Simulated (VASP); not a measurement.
# SbBr in VASP: electric field gradients with PBEsol

Aim: the electric field gradients of SbBr with PBEsol.

Program: VASP 6.6.1. These are calculated values, not measurements. Logs are shortened: lines on timing, memory, paths and dates and some standing lists are left out, and cuts for length are marked.

## 1. The cell of the first run

The cell holds a slab with vacuum, 4 atoms: a = 4.668 Å, b = 4.668 Å, c = 22.492 Å, α = 90.00°, β = 90.00°, γ = 120.00°.

## 2. Electric field gradients, PBEsol, non-collinear spin, zero start, spin-orbit coupling

INCAR reads:

```
PREC = Accurate
ENCUT = 400
EDIFF = 1E-8
ISMEAR = -1
SIGMA = 0.02
LREAL = False
LASPH = True
NELM = 200
ALGO = Normal
ISIF = 2
LWAVE = False
LCHARG = False
MAGMOM = 0 0 0 0 0 0 0 0 0 0 0 0
LORBIT = 11
LSORBIT = True
GGA_COMPAT = False
LORBMOM = True
LDIPOL = True
IDIPOL = 3
DIPOL = 0.5 0.5 0.500
GGA = PS
LEFG = True
NBANDS = 38
NELMDL = -8
```

KPOINTS reads:

```
regular mesh
0
Gamma
  9 9 1
```

POSCAR reads:

```
SbBr
1.0
    4.6679318188      0.0000000000      0.0000000000
   -2.3339659094      4.0425475382      0.0000000000
    0.0000000000      0.0000000000     22.4921000000
Sb Br
2 2
Direct
    0.3333333333      0.6666666667      0.4692976704
    0.6666666667      0.3333333333      0.5307023296
    0.3333333333      0.6666666667      0.3556804345
    0.6666666667      0.3333333333      0.6443195655
```

Potentials or basis: VASP PAW PBE potentials, release 64 (Sb, Br).

On the command line:

```
$ cat potpaw_PBE.64/Sb/POTCAR potpaw_PBE.64/Br/POTCAR > POTCAR
$ mpirun -np 1 vasp_ncl > vasp.out
```

OUTCAR:

```text
PREC = Accurate
   ENCUT = 400
   EDIFF = 1E-8
   ISMEAR = -1
   LREAL = False
   LASPH = True
   NELM = 200
   ISIF = 2
   LORBIT = 11
   LSORBIT = True
   GGA = PS
   NELMDL = -8

 ion  position               nearest neighbor table
   1  0.333  0.667  0.469-   3 2.56   2 3.03   2 3.03   2 3.03
   2  0.667  0.333  0.531-   4 2.56   1 3.03   1 3.03   1 3.03
   3  0.333  0.667  0.356-   1 2.56
   4  0.667  0.333  0.644-   2 2.56

  LATTYP: Found a hexagonal cell.
 ALAT       =     4.6679318188
 C/A-ratio  =     4.8184294187

  Lattice vectors:

 A1 = (   4.6679318188,   0.0000000000,   0.0000000000)
 A2 = (  -2.3339659094,   4.0425475382,   0.0000000000)
 A3 = (   0.0000000000,   0.0000000000,  22.4921000000)

Analysis of symmetry for initial positions (statically):
=====================================================================
 Subroutine PRICEL returns:
 Original cell was already a primitive cell.

 Routine SETGRP: Setting up the symmetry group for a
 hexagonal supercell.

 Subroutine GETGRP returns: Found 12 space group operations
 (whereof 12 operations were pure point group operations)
 out of a pool of 24 trial point group operations.

The static configuration has the point symmetry D_3d.

Analysis of symmetry for dynamics (positions and initial velocities):
=====================================================================
 Subroutine PRICEL returns:
 Original cell was already a primitive cell.

 Routine SETGRP: Setting up the symmetry group for a
 hexagonal supercell.

 Subroutine GETGRP returns: Found 12 space group operations
 (whereof 12 operations were pure point group operations)
 out of a pool of 24 trial point group operations.

The dynamic configuration has the point symmetry D_3d.

Analysis of structural, dynamic, and magnetic symmetry:
=====================================================================
 Subroutine PRICEL returns:
 Original cell was already a primitive cell.

 Routine SETGRP: Setting up the symmetry group for a
 hexagonal supercell.

 Subroutine GETGRP returns: Found 12 space group operations
 (whereof 12 operations were pure point group operations)
 out of a pool of 24 trial point group operations.

The overall configuration has the point symmetry D_3d.

 Subroutine INISYM returns: Found 12 space group operations
 (whereof 12 operations are pure point group operations),
 and found     1 'primitive' translations

----------------------------------------------------------------------------------------

                                     Primitive cell

  volume of cell :     424.4335

  direct lattice vectors                    reciprocal lattice vectors
     4.667931819  0.000000000  0.000000000     0.214227636  0.123684383  0.000000000
    -2.333965909  4.042547538  0.000000000     0.000000000  0.247368767  0.000000000
     0.000000000  0.000000000 22.492100000     0.000000000  0.000000000  0.044460055

  length of vectors
     4.667931819  4.667931819 22.492100000     0.247368767  0.247368767  0.044460055

  position of ions in fractional coordinates (direct lattice)
     0.333333333  0.666666667  0.469297670
     0.666666667  0.333333333  0.530702330
     0.333333333  0.666666667  0.355680435
     0.666666667  0.333333333  0.644319565

  ion indices of the primitive-cell ions
   primitive index   ion index
                 1           1
                 2           2
                 3           3
                 4           4

----------------------------------------------------------------------------------------

 KPOINTS: regular mesh

Automatic generation of k-mesh.
 Grid dimensions read from file:
 generate k-points for:    9    9    1

 Generating k-lattice:

  Cartesian coordinates                     Fractional coordinates (reciprocal lattice)
     0.023803071  0.013742709  0.000000000     0.111111111  0.000000000  0.000000000
     0.000000000  0.027485419  0.000000000     0.000000000  0.111111111  0.000000000
     0.000000000  0.000000000  0.044460055     0.000000000  0.000000000  1.000000000

  Length of vectors
     0.027485419  0.027485419  0.044460055

  Shift w.r.t. Gamma in fractional coordinates (k-lattice)
     0.000000000  0.000000000  0.000000000

 Subroutine IBZKPT returns following result:
[... 106 lines left out ...]
      6     -13.8353      1.00000
[... 457 lines left out ...]
     35       3.6081      0.00000
     36       3.6081      0.00000
 [bands above 36 left out]

------------------------ aborting loop because EDIFF is reached ----------------------------------------

 vacuum level on the upper side and lower side of the slab       (xc-potential included)        -0.019        -0.019

  FORCE on cell =-STRESS in cart. coord.  units (eV):
  Direction    XX          YY          ZZ          XY          YZ          ZX
  --------------------------------------------------------------------------------------
  -------------------------------------------------------------------------------------
  Total        0.0153489      0.0153489      0.2188838      0.0000000      0.0000000      0.0000000
  in kB        0.0579398      0.0579398      0.8262559      0.0000000      0.0000000      0.0000000
  external PRESSURE =       0.3140452 kB  Pullay stress =       0.0000000 kB

 VOLUME and BASIS-vectors are now :
 -----------------------------------------------------------------------------
  energy-cutoff  :      400.00
  volume of cell :      424.43
      direct lattice vectors                 reciprocal lattice vectors
     4.667931819  0.000000000  0.000000000     0.214227636  0.123684383  0.000000000
    -2.333965909  4.042547538  0.000000000     0.000000000  0.247368767  0.000000000
     0.000000000  0.000000000 22.492100000     0.000000000  0.000000000  0.044460055

 POSITION                                       TOTAL-FORCE (eV/Angst)
 -----------------------------------------------------------------------------------
     -0.00000      2.69503     10.55549        -0.000000      0.000000      0.002579
      2.33397      1.34752     11.93661        -0.000000     -0.000000     -0.002579
     -0.00000      2.69503      8.00000         0.000000      0.000000     -0.038931
      2.33397      1.34752     14.49210         0.000000     -0.000000      0.038931
 -----------------------------------------------------------------------------------
    total drift:                               -0.000000      0.000000     -0.000000

  FREE ENERGIE OF THE ION-ELECTRON SYSTEM (eV)
  ---------------------------------------------------
  free  energy   TOTEN  =       -13.1797559586 eV

  energy  without entropy=      -13.1797135889  energy(sigma->0) =      -13.17973477

 Electric field gradients (V/A^2)
---------------------------------------------------------------------
 ion       V_xx      V_yy      V_zz      V_xy      V_xz      V_yz
---------------------------------------------------------------------
   1     -98.399   -98.399   196.799    -0.000     0.000    -0.000
   2     -98.399   -98.399   196.799    -0.000     0.000    -0.000
   3    -204.661  -204.661   409.322    -0.000    -0.000     0.000
   4    -204.661  -204.661   409.322    -0.000    -0.000     0.000
---------------------------------------------------------------------

 Electric field gradients after diagonalization (V/A^2)
 (convention: |V_zz| > |V_xx| > |V_yy|)
----------------------------------------------------------------------
 ion       V_xx      V_yy      V_zz     asymmetry (V_yy - V_xx)/ V_zz
----------------------------------------------------------------------
   1     -98.399   -98.399   196.799       0.000
   2     -98.399   -98.399   196.799       0.000
   3    -204.661  -204.661   409.322       0.000
   4    -204.661  -204.661   409.322       0.000
----------------------------------------------------------------------

           NMR quadrupolar parameters

 Cq : quadrupolar parameter    Cq=e*Q*V_zz/h
 eta: asymmetry parameters     (V_yy - V_xx)/ V_zz
 Q  : nuclear electric quadrupole moment in mb (millibarn)
----------------------------------------------------------------------
 ion       Cq(MHz)       eta       Q (mb)
----------------------------------------------------------------------
   1       0.476       0.000       1.000
   2       0.476       0.000       1.000
   3       0.990       0.000       1.000
   4       0.990       0.000       1.000
----------------------------------------------------------------------

 vacuum level on the upper side and lower side of the slab         2.797         2.797

 orbital moment (x)

 # of ion     p       d       tot
 ----------------------------------------
  1         0.000  -0.000  -0.000
  2         0.000  -0.000  -0.000
  3         0.000   0.000   0.000
  4         0.000   0.000   0.000
 ----------------------------------------
            0.000  -0.000   0.000

 orbital moment (y)

 # of ion     p       d       tot
 ----------------------------------------
  1         0.000  -0.000   0.000
  2        -0.000  -0.000  -0.000
  3         0.000  -0.000   0.000
  4         0.000   0.000   0.000
 ----------------------------------------
            0.000  -0.000   0.000

 orbital moment (z)

 # of ion     p       d       tot
 ----------------------------------------
  1         0.000   0.000   0.000
  2         0.000   0.000   0.000
  3         0.000   0.000   0.000
  4         0.000   0.000   0.000
 ----------------------------------------
            0.000   0.000   0.000

 Spin-Orbit-Coupling matrix elements

 Ion:    1  E_soc:     -0.1431385
 l=   1
     0.0000000    -0.0204092    -0.0302723
    -0.0204092     0.0000000    -0.0204092
    -0.0302723    -0.0204092     0.0000000
 l=   2
     0.0000000    -0.0000252     0.0000000    -0.0000252    -0.0000363
    -0.0000252     0.0000000    -0.0001843     0.0000270    -0.0000252
     0.0000000    -0.0001843     0.0000000    -0.0001843     0.0000000
    -0.0000252     0.0000270    -0.0001843     0.0000000    -0.0000252
    -0.0000363    -0.0000252     0.0000000    -0.0000252     0.0000000
 l=   3
     0.0000000     0.0000000     0.0000000     0.0000000     0.0000000     0.0000000     0.0000000
     0.0000000     0.0000000     0.0000000     0.0000000     0.0000000     0.0000000     0.0000000
     0.0000000     0.0000000     0.0000000     0.0000000     0.0000000     0.0000000     0.0000000
     0.0000000     0.0000000     0.0000000     0.0000000     0.0000000     0.0000000     0.0000000
[... 49 lines left out ...]
 l=   2
     0.0000000    -0.0000001     0.0000000    -0.0000001    -0.0000001
    -0.0000001     0.0000000     0.0000085    -0.0000028    -0.0000001
     0.0000000     0.0000085     0.0000000     0.0000085     0.0000000
    -0.0000001    -0.0000028     0.0000085     0.0000000    -0.0000001
    -0.0000001    -0.0000001     0.0000000    -0.0000001     0.0000000
 l=   3
     0.0000000     0.0000000     0.0000000     0.0000000     0.0000000     0.0000000     0.0000000
     0.0000000     0.0000000     0.0000000     0.0000000     0.0000000     0.0000000     0.0000000
     0.0000000     0.0000000     0.0000000     0.0000000     0.0000000     0.0000000     0.0000000
     0.0000000     0.0000000     0.0000000     0.0000000     0.0000000     0.0000000     0.0000000
     0.0000000     0.0000000     0.0000000     0.0000000     0.0000000     0.0000000     0.0000000
     0.0000000     0.0000000     0.0000000     0.0000000     0.0000000     0.0000000     0.0000000
     0.0000000     0.0000000     0.0000000     0.0000000     0.0000000     0.0000000     0.0000000

 total charge

# of ion       s       p       d       tot
------------------------------------------
    1        1.254   1.070   0.037   2.362
    2        1.254   1.070   0.037   2.362
    3        1.616   3.172   0.015   4.804
    4        1.616   3.172   0.015   4.804
--------------------------------------------------
tot          5.740   8.485   0.106  14.331

 magnetization (x)

# of ion       s       p       d       tot
------------------------------------------
    1        0.000   0.000  -0.000  -0.000
    2        0.000   0.000  -0.000  -0.000
    3        0.000   0.000  -0.000  -0.000
    4        0.000   0.000  -0.000  -0.000
--------------------------------------------------
tot          0.000   0.000  -0.000  -0.000

 magnetization (y)

# of ion       s       p       d       tot
------------------------------------------
    1        0.000  -0.000   0.000  -0.000
    2        0.000  -0.000   0.000  -0.000
    3        0.000   0.000   0.000   0.000
    4        0.000   0.000   0.000   0.000
--------------------------------------------------
tot          0.000  -0.000   0.000  -0.000

 magnetization (z)

# of ion       s       p       d       tot
------------------------------------------
    1        0.000   0.000   0.000   0.000
    2        0.000   0.000   0.000   0.000
    3        0.000   0.000   0.000   0.000
    4        0.000   0.000   0.000   0.000
--------------------------------------------------
tot          0.000   0.000   0.000   0.000
```

Run time: 19 min. Hardware: 1 thread of Intel Xeon 8259CL, shared host; peak memory 0.96 GiB.

Results:

```yaml
Free_energy: -13.1798 eV
Largest_force: 0.039 eV/Å
Net_moment: 0.00 μB per cell
Largest_electric_field_gradient_by_atom: Sb +196.8; Br +409.3 V/Å²
Valence_electrons_inside_the_program's_atomic_spheres: Sb 2.36; Br 4.80
```

Forces on the atoms (eV/Å):
```
Sb   0.000  0.000  0.003
Sb   0.000  0.000 -0.003
Br   0.000  0.000 -0.039
Br   0.000  0.000  0.039
```

Moments on the atoms (μB; x, y, z):
```
Sb  0.00 0.00 0.00
Sb  0.00 0.00 0.00
Br  0.00 0.00 0.00
Br  0.00 0.00 0.00
```

Electric field gradients, principal values (V/Å²):
```tsv
atom	least	middle	greatest (by size)
1 Sb	-98.399	-98.399	196.799
2 Sb	-98.399	-98.399	196.799
3 Br	-204.661	-204.661	409.322
4 Br	-204.661	-204.661	409.322
```

Caveat: without QUAD_EFG the Cq values of the log hold for a quadrupole moment of 1 mb, not for the nuclei; the PAW data sets were made with another functional, which shifts forces and pressure a little.
